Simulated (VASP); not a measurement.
# Li15ScNb15HO48 (a cell with a defect) in VASP: single point with PBE

Aim: the single point of Li15ScNb15HO48 (a cell with a defect) with PBE.

Program: VASP 6.6.1. These are calculated values, not measurements. Logs are shortened: lines on timing, memory, paths and dates and some standing lists are left out, and cuts for length are marked.

## 1. The cell of the first run

The cell holds a defect, 80 atoms: a = 10.989 Å, b = 10.989 Å, c = 10.989 Å, α = 55.87°, β = 55.87°, γ = 55.87°.

## 2. Single point, PBE

File INCAR:

```
SYSTEM = Li15ScNb15HO48
PREC = Accurate
ENCUT = 650
EDIFF = 1E-6
ISMEAR = 0
SIGMA = 0.01
LREAL = Auto
LASPH = .TRUE.
NELM = 120
ALGO = Normal
ISIF = 2
LWAVE = .FALSE.
LCHARG = .FALSE.
GGA = PE
NBANDS = 316
NELECT = 542.0
ISYM = 0
GGA_COMPAT = .FALSE.
```

File KPOINTS:

```
Automatic mesh
0
G
  1 1 1
  0 0 0
```

File POSCAR:

```
Li15ScNb15HO48
1.0
    5.1480000000      2.9721990000      9.2420000000
   -5.1480000000      2.9721990000      9.2420000000
    0.0000000000     -5.9443980000      9.2420000000
H O Sc Li Nb
1 48 1 15 15
Direct
    0.1233769330      0.0291592498      0.1979503574
    0.1106555167      0.9358856490      0.2925642389
    0.7953781580      0.1141504037      0.4346045655
    0.9309411697      0.7991711297      0.6108096847
    0.0539795815      0.1954969693      0.3580387720
    0.8598349455      0.0523706266      0.1862127247
    0.9225005365      0.3111201190      0.1082309096
    0.1889134347      0.8469476023      0.5622547968
    0.0492473167      0.6858213517      0.3650255464
    0.8452072547      0.0576025652      0.6965289992
    0.1812872983      0.8595403214      0.0534731592
    0.6817064420      0.8594830618      0.5538544996
    0.3648140675      0.0471021633      0.1910777378
    0.2977105399      0.6097822914      0.4377280678
    0.4306309978      0.8004981784      0.1133007043
    0.3065478495      0.1042649038      0.9330082088
    0.5507774665      0.1810852883      0.3610083282
    0.1851415060      0.3660846484      0.0511981144
    0.6013245654      0.4346556174      0.3062112712
    0.6830924341      0.3610984783      0.5535405155
    0.0519082222      0.1821290807      0.8630438796
    0.6076454796      0.9309121239      0.8065003436
    0.8566463368      0.5507096877      0.6854802686
    0.6758711557      0.3583369057      0.0569006958
    0.9306082000      0.8028038034      0.1115731436
    0.3551431959      0.5538177931      0.1828717880
    0.3022549416      0.1095796924      0.4375740494
    0.0483940368      0.6808648995      0.8649846744
    0.8575890663      0.5521565456      0.1857902163
    0.6093920271      0.9313138872      0.3053296566
    0.4311125728      0.3014113534      0.6126554416
    0.9320049350      0.3025160716      0.6151750017
    0.5513124150      0.6809550753      0.3632844882
    0.1091169145      0.4313875711      0.8064472652
    0.3608861386      0.5471669794      0.6866656420
    0.8019573931      0.6097929613      0.4337563690
    0.8004803364      0.6100077841      0.9345620288
    0.1081696805      0.4369845735      0.3072349645
    0.1051024823      0.9361884346      0.8054196592
    0.7982738506      0.1108732592      0.9417070178
    0.1810810239      0.3600176370      0.5565491077
    0.5454211552      0.1842726384      0.8667273082
    0.3578111465      0.0530175975      0.6851968555
    0.4333982966      0.8028091254      0.6117849659
    0.5516334297      0.6794744933      0.8608824298
    0.6793035422      0.8578536975      0.0565082240
    0.4252696781      0.3062204513      0.1119738010
    0.3007455201      0.6109912128      0.9298719688
    0.6064205850      0.4302786561      0.8044890463
    0.9983821850      0.0014804179      0.4989160226
    0.8917690543      0.8933936513      0.3959478701
    0.1368586944      0.6486901833      0.6440795132
    0.6442817943      0.1344661965      0.6461798123
    0.3861732212      0.8860681824      0.3990224795
    0.8908279425      0.3920588443      0.3927999233
    0.3942509817      0.8882897428      0.8912441806
    0.8854626025      0.3926703225      0.8974360663
    0.1428488098      0.6367008382      0.1336286910
    0.6289747180      0.1467763809      0.1467779694
    0.8862010249      0.8861313027      0.8931801371
    0.1417540812      0.1423696167      0.6443254143
    0.3927306159      0.3822444559      0.3949603585
    0.6408253681      0.6386728479      0.6442181977
    0.6435661305      0.6404699631      0.1418122752
    0.3894186649      0.3927070627      0.8958775678
    0.2641952346      0.7268615638      0.2485180880
    0.7471566963      0.2518578239      0.2538589676
    0.9986726653      1.0000291002      0.0051213715
    0.7501604611      0.7502925103      0.7532757062
    0.2359051355      0.2471555699      0.2628261373
    0.4932379801      0.0043925623      0.0072865750
    0.0034050179      0.4939527852      0.0061595168
    1.0004237548      0.5019768564      0.5019470192
    0.4989419662      0.9986344659      0.5043297889
    0.2441092801      0.7596159223      0.7437645467
    0.7607746198      0.2342823622      0.7520507905
    0.2491190618      0.2486905351      0.7567694973
    0.5009351354      0.4972505483      0.5060261177
    0.7483160374      0.7505874425      0.2521947604
    0.5034908862      0.4926337334      0.9882837918
```

Potentials or basis: VASP PAW PBE potentials, release 64 (H, O, Sc_sv, Li_sv, Nb_sv).

Run with:

```sh
$ cat potpaw_PBE.64/H/POTCAR potpaw_PBE.64/O/POTCAR potpaw_PBE.64/Sc_sv/POTCAR potpaw_PBE.64/Li_sv/POTCAR potpaw_PBE.64/Nb_sv/POTCAR > POTCAR
$ mpirun -np 1 vasp_gam > vasp.out
```

OUTCAR:

```text
SYSTEM = Li15ScNb15HO48
   PREC = Accurate
   ENCUT = 650
   EDIFF = 1E-6
   ISMEAR = 0
   LREAL = Auto
   LASPH = .TRUE.
   NELM = 120
   ISIF = 2
   GGA = PE
   NELECT = 542.0
   ISYM = 0

 ion  position               nearest neighbor table
   1  0.123  0.029  0.198-   2 0.98
   2  0.111  0.936  0.293-   1 0.98  66 2.08  50 2.21  51 2.21
   3  0.795  0.114  0.435-  67 1.85  53 2.01  50 2.17  51 2.23
   4  0.931  0.799  0.611-  69 1.86  52 2.01  51 2.17  50 2.18
   5  0.054  0.195  0.358-  70 1.92  55 1.96  50 2.00
   6  0.860  0.052  0.186-  68 1.87  51 2.05  67 2.15
   7  0.923  0.311  0.108-  67 1.86  72 2.11  57 2.16
   8  0.189  0.847  0.562-  75 1.96  54 1.98  50 2.02  52 2.12
   9  0.049  0.686  0.365-  73 1.88  51 2.02  66 2.14
  10  0.845  0.058  0.697-  76 1.92  60 2.00  50 2.04  53 2.16
  11  0.181  0.860  0.053-  68 1.87  56 2.07  66 2.18
  12  0.682  0.859  0.554-  74 1.87  51 2.06  69 2.17  63 2.26
  13  0.365  0.047  0.191-  71 1.85  54 2.00  70 2.16
  14  0.298  0.610  0.438-  66 1.85  52 2.05  78 2.20
  15  0.431  0.800  0.113-  66 1.86  64 2.06  71 2.18  56 2.25
  16  0.307  0.104  0.933-  77 1.86  71 2.10  56 2.22
  17  0.551  0.181  0.361-  74 1.89  62 1.98  67 2.16  59 2.19
  18  0.185  0.366  0.051-  72 1.84  65 1.98  70 2.16
[... 16 lines left out ...]
  35  0.361  0.547  0.687-  78 1.86  65 2.02  75 2.21  52 2.27
  36  0.802  0.610  0.434-  79 1.89  63 2.05  73 2.16  55 2.23
  37  0.800  0.610  0.935-  69 1.87  64 2.02  72 2.21  57 2.21
  38  0.108  0.437  0.307-  70 1.91  58 2.01  73 2.10  55 2.26
  39  0.105  0.936  0.805-  75 1.88  61 2.04  68 2.15
  40  0.798  0.111  0.942-  76 1.88  59 2.04  68 2.14
  41  0.181  0.360  0.557-  73 1.88  62 2.03  77 2.17  61 2.22
  42  0.545  0.184  0.867-  71 1.86  65 2.02  76 2.20  53 2.28
  43  0.358  0.053  0.685-  74 1.88  56 2.04  77 2.15  61 2.21
  44  0.433  0.803  0.612-  75 1.90  63 2.04  74 2.12  54 2.24
  45  0.552  0.679  0.861-  80 1.90  56 2.03  69 2.18  63 2.22
  46  0.679  0.858  0.057-  71 1.91  60 2.02  79 2.14  64 2.21
  47  0.425  0.306  0.112-  70 1.98  59 2.01  80 2.08  65 2.19
  48  0.301  0.611  0.930-  75 1.94  58 1.98  80 2.12  65 2.19
  49  0.606  0.430  0.804-  80 1.99  76 2.01  63 2.05  65 2.19
  50  0.998  0.001  0.499-   5 2.00   8 2.02  10 2.04   3 2.17   4 2.18   2 2.21  51 2.94  52 3.01

  51  0.892  0.893  0.396-   9 2.02   6 2.05  12 2.06   4 2.17   2 2.21   3 2.23  50 2.94
  52  0.137  0.649  0.644-   4 2.01  14 2.05  34 2.10   8 2.12  28 2.21  35 2.27  50 3.01
  53  0.644  0.134  0.646-   3 2.01  22 2.02  31 2.09  10 2.16  42 2.28
  54  0.386  0.886  0.399-   8 1.98  13 2.00  33 2.03  44 2.24
  55  0.891  0.392  0.393-   5 1.96  20 2.03  29 2.03  36 2.23  38 2.26  32 2.28
  56  0.394  0.888  0.891-  45 2.03  43 2.04  11 2.07  22 2.21  16 2.22  15 2.25
  57  0.885  0.393  0.897-  23 2.05  24 2.05  21 2.07   7 2.16  37 2.21  34 2.27
  58  0.143  0.637  0.134-  48 1.98  38 2.01  25 2.05  26 2.25
  59  0.629  0.147  0.147-  47 2.01  40 2.04  30 2.05  17 2.19  24 2.20
  60  0.886  0.886  0.893-  10 2.00  28 2.00  46 2.02  25 2.28
  61  0.142  0.142  0.644-  27 2.03  39 2.04  32 2.04  43 2.21  41 2.22  21 2.23
  62  0.393  0.382  0.395-  17 1.98  41 2.03  26 2.11  19 2.21  31 2.24
  63  0.641  0.639  0.644-  44 2.04  36 2.05  49 2.05  23 2.22  45 2.22  12 2.26
  64  0.644  0.640  0.142-  37 2.02  19 2.06  15 2.06  46 2.21  29 2.21  33 2.26
  65  0.389  0.393  0.896-  18 1.98  42 2.02  35 2.02  47 2.19  48 2.19  49 2.19
  66  0.264  0.727  0.249-  14 1.85  15 1.86  26 1.93   2 2.08   9 2.14  11 2.18
  67  0.747  0.252  0.254-   3 1.85   7 1.86  19 1.89   6 2.15  17 2.16  24 2.17
  68  0.999  0.000  0.005-  11 1.87   6 1.87  21 1.89  40 2.14  39 2.15  25 2.15
[... 10 lines left out ...]
  79  0.748  0.751  0.252-  30 1.87  25 1.88  36 1.89  46 2.14  29 2.14  33 2.15
  80  0.503  0.493  0.988-  24 1.88  45 1.90  49 1.99  26 2.04  47 2.08  48 2.12

IMPORTANT INFORMATION: All symmetrisations will be switched off!
NOSYMM: (Re-)initialisation of all symmetry stuff for point group C_1.

----------------------------------------------------------------------------------------

                                     Primitive cell

  volume of cell :     848.4644

[... 202 lines left out ...]
   k-points           NKPTS =      1   k-points in BZ     NKDIM =      1   number of bands    NBANDS=    316
   number of dos      NEDOS =    301   number of ions     NIONS =     80
   total plane-waves  NPLWV = 884736
   dimension x,y,z NGX =    96 NGY =   96 NGZ =   96
   dimension x,y,z NGXF=   192 NGYF=  192 NGZF=  192
   ions per type =               1  48   1  15  15
   NGX,Y,Z   is equivalent  to a cutoff of  14.52, 14.52, 14.52 a.u.
   NGXF,Y,Z  is equivalent  to a cutoff of  29.05, 29.05, 29.05 a.u.
 SYSTEM =  Li15ScNb15HO48
   PREC   = accura    normal or accurate (medium, high low for compatibility)
   ISTART =      0    job   : 0-new  1-cont  2-samecut
   ICHARG =      2    charge: 1-file 2-atom 10-const
   ISPIN  =      1    spin polarized calculation?
   LNONCOLLINEAR =      F non collinear calculations
   LSORBIT =      F    spin-orbit coupling
   LASPH  =      T    aspherical Exc in radial PAW
   ENCUT  =  650.0 eV  47.77 Ry    6.91 a.u.  22.84 22.84 22.84*2*pi/ulx,y,z
   NELM   =    120;   NELMIN=  2; NELMDL= -5     # of ELM steps
   EDIFF  = 0.1E-05   stopping-criterion for ELM
   LREAL  =      T    real-space projection
   EDIFFG = 0.1E-04   stopping-criterion for IOM
   NSW    =      0    number of steps for IOM
   IBRION =     -1    ionic relax: 0-MD 1-quasi-New 2-CG
   NFREE  =      0    steps in history (QN), initial steepest desc. (CG)
   ISIF   =      2    stress and relaxation
   ISYM   =      0    0-nonsym 1-usesym 2-fastsym
   POTIM  = 0.5000    time-step for ionic-motion
   TEBEG  =    0.0;   TEEND  =   0.0 temperature during run
   PSTRESS=    0.0 pullay stress
   NELECT =     542.0000    total number of electrons
   NUPDOWN=      -1.0000    fix difference up-down
   EMIN   =  10.00;   EMAX   =-10.00  energy-range for DOS
   EFERMI =   0.00;   METHOD = LEGACY
   ISMEAR =     0;   SIGMA  =   0.01  broadening in eV -4-tet -1-fermi 0-gaus
   EFERMI_NEDOS =   21; number of points for ismear=-14 and -15
   IALGO  =     38    algorithm
   IMIX   =      4    mixing-type and parameters
     AMIX     =   0.40;   BMIX     =  1.00
     AMIX_MAG =   1.60;   BMIX_MAG =  1.00
  volume/ion in A,a.u.               =      10.61        71.57
  Fermi-wavevector in a.u.,A,eV,Ry     =   1.409927  2.664376 27.046953  1.987895
  Thomas-Fermi vector in A             =   2.531933
   LORBIT       =      0    0 simple, 1 ext, 2 COOP (PROOUT), +10 PAW based schemes
   GGA     = PE    functional components
   LHFCALC =     F    Hartree Fock is set to
   AEXX    =    0.0000 exact exchange contribution
   IVDW    =     0    specifies the selected vdW correction
   LEPSILON=     F    determine dielectric tensor
   LRPA    =     F    only Hartree local field effects (RPA)
 non-spin polarized calculation
 Gauss-broadening in eV      SIGMA  =   0.01
  energy-cutoff  :      650.00
  volume of cell :      848.46
 maximum number of plane-waves:     15986
 NGX is ok and might be reduce to    90
   NGX = 45   NGY = 45   NGZ = 45

 number of electron     542.0000009 magnetization

 Free energy of the ion-electron system (eV)
  ---------------------------------------------------
  ext. energy  EPLUGINS =         0.00000000
  ---------------------------------------------------
  free energy    TOTEN  =      -624.61532742 eV

  energy without entropy =     -624.61532742  energy(sigma->0) =     -624.61532742

 E-fermi :   3.7276     XC(G=0): -10.7961

 val. band max:        3.5305424675   @ k =   0.0000   0.0000   0.0000
 cond. band min:       6.9171991394   @ k =   0.0000   0.0000   0.0000
 fundamental gap:      3.3866566719
 Fermi energy:         3.7276378497

 k-point     1 :       0.0000    0.0000    0.0000
  band No.  band energies     occupation
      1     -50.9805      2.00000
      2     -50.9294      2.00000
      3     -50.9134      2.00000
      4     -50.9036      2.00000
      5     -50.8958      2.00000
      6     -50.8737      2.00000
[... 275 lines left out ...]
    282       7.4247      0.00000
    283       7.4774      0.00000
 [bands above 283 left out]

------------------------ aborting loop because EDIFF is reached ----------------------------------------

  FORCE on cell =-STRESS in cart. coord.  units (eV):
  Direction    XX          YY          ZZ          XY          YZ          ZX
  --------------------------------------------------------------------------------------
  -------------------------------------------------------------------------------------
  Total       34.2634000     30.8984941     39.7798558      0.1501244     -1.5312555      0.3420157
  in kB       64.7004651     58.3464262     75.1173314      0.2834838     -2.8915093      0.6458372
  external PRESSURE =      66.0547409 kB  Pullay stress =       0.0000000 kB

 VOLUME and BASIS-vectors are now :
 -----------------------------------------------------------------------------
  energy-cutoff  :      650.00
  volume of cell :      848.46
      direct lattice vectors                 reciprocal lattice vectors
     5.148000000  2.972199000  9.242000000     0.097125097  0.056075204  0.036067229
    -5.148000000  2.972199000  9.242000000    -0.097125097  0.056075204  0.036067229
     0.000000000 -5.944398000  9.242000000     0.000000000 -0.112150409  0.036067229

 POSITION                                       TOTAL-FORCE (eV/Angst)
 -----------------------------------------------------------------------------------
      0.48503     -0.72333      3.23920        -0.047668      0.089640      0.011416
     -4.24828      1.37141     12.37601         0.070481     -0.056052     -0.044204
      3.50696      0.11984     12.42248        -0.038482      0.011373     -0.029977
      0.67835      1.51134     21.63480         0.004434     -0.036937     -0.029105
     -0.72853     -1.38683      5.61466        -0.022401      0.069756      0.044933
      4.15683      1.60433     10.15158        -0.005879      0.008421      0.008721
[... 72 lines left out ...]
     -0.01169      2.95589     16.18365         0.003196      0.001490     -0.022391
      0.05589     -2.91407     18.33990         0.008278     -0.004862     -0.011263
 -----------------------------------------------------------------------------------
    total drift:                               -0.008380     -0.010719      0.007355

  FREE ENERGIE OF THE ION-ELECTRON SYSTEM (eV)
  ---------------------------------------------------
  free  energy   TOTEN  =      -624.6153274175 eV

  energy  without entropy=     -624.6153274175  energy(sigma->0) =     -624.61532742
```

Run time: 29 min. Hardware: 1 thread of Intel Xeon 8259CL, shared host; peak memory 1.7 GiB.

Results:

```yaml
Free_energy: -624.6153 eV
Largest_force: 0.102 eV/Å
```

Forces in eV/Å, atoms in the order of the input:
```
H   -0.048  0.090  0.011
O    0.070 -0.056 -0.044
O   -0.038  0.011 -0.030
O    0.004 -0.037 -0.029
O   -0.022  0.070  0.045
O   -0.006  0.008  0.009
O   -0.014  0.004  0.011
O    0.067 -0.023  0.040
O    0.013 -0.001  0.004
O   -0.049 -0.048  0.041
O   -0.005 -0.006  0.008
O   -0.008 -0.006  0.005
O   -0.007  0.010  0.007
O    0.011  0.006  0.008
O   -0.007 -0.001  0.008
O    0.005  0.011  0.010
O    0.016 -0.002  0.006
O   -0.004 -0.009  0.010
O    0.010 -0.006  0.008
O   -0.004 -0.010  0.008
O    0.010 -0.002  0.007
O    0.008 -0.006  0.004
O   -0.002  0.008  0.006
O   -0.009 -0.004  0.001
O   -0.009 -0.002  0.009
O   -0.004  0.012  0.008
O    0.001  0.010  0.003
O    0.012  0.001  0.003
O    0.002  0.012  0.003
O    0.004 -0.006  0.008
O   -0.010 -0.003  0.007
O   -0.008 -0.001  0.005
O    0.011 -0.005  0.005
O    0.007 -0.008  0.010
O   -0.004  0.004  0.011
O    0.005  0.008  0.007
O    0.007  0.010  0.006
O    0.011 -0.011  0.001
O    0.004 -0.006  0.006
O    0.004  0.011  0.007
O   -0.006 -0.008  0.006
O    0.008  0.000  0.008
O   -0.002  0.009  0.004
O   -0.012 -0.002  0.002
O    0.011 -0.002  0.004
O   -0.011 -0.007  0.002
O   -0.010 -0.002  0.001
O    0.002  0.017  0.001
O    0.000 -0.012  0.010
Sc   0.016  0.000 -0.039
Li   0.004  0.002  0.010
Li   0.001  0.000  0.002
Li  -0.003 -0.002  0.000
Li   0.003  0.002  0.007
Li  -0.007 -0.003  0.008
Li   0.000 -0.002  0.005
Li   0.001 -0.001  0.000
Li  -0.001 -0.004  0.002
Li   0.002 -0.002  0.002
Li   0.002 -0.001  0.001
Li  -0.001 -0.002  0.002
Li  -0.003  0.003  0.004
Li   0.000  0.001  0.004
Li   0.001 -0.001  0.004
Li   0.002  0.002  0.004
Nb  -0.017 -0.004 -0.015
Nb  -0.004  0.000 -0.028
Nb  -0.001  0.002 -0.028
Nb  -0.003 -0.004 -0.023
Nb   0.003  0.008 -0.004
Nb   0.005 -0.005 -0.029
Nb  -0.007 -0.005 -0.027
Nb  -0.002 -0.004 -0.021
Nb   0.001  0.005 -0.019
Nb   0.009 -0.007 -0.013
Nb  -0.010  0.001 -0.018
Nb  -0.002 -0.002 -0.024
Nb  -0.003  0.006 -0.027
Nb   0.003  0.001 -0.022
Nb   0.008 -0.005 -0.011
```

Caveat: the k points lie up to 0.74 Å⁻¹ apart; the cell carries a net charge on a neutralising background, which shifts energy and pressure; the cell is charged against a uniform background, so pressure and absolute levels hang on convention.
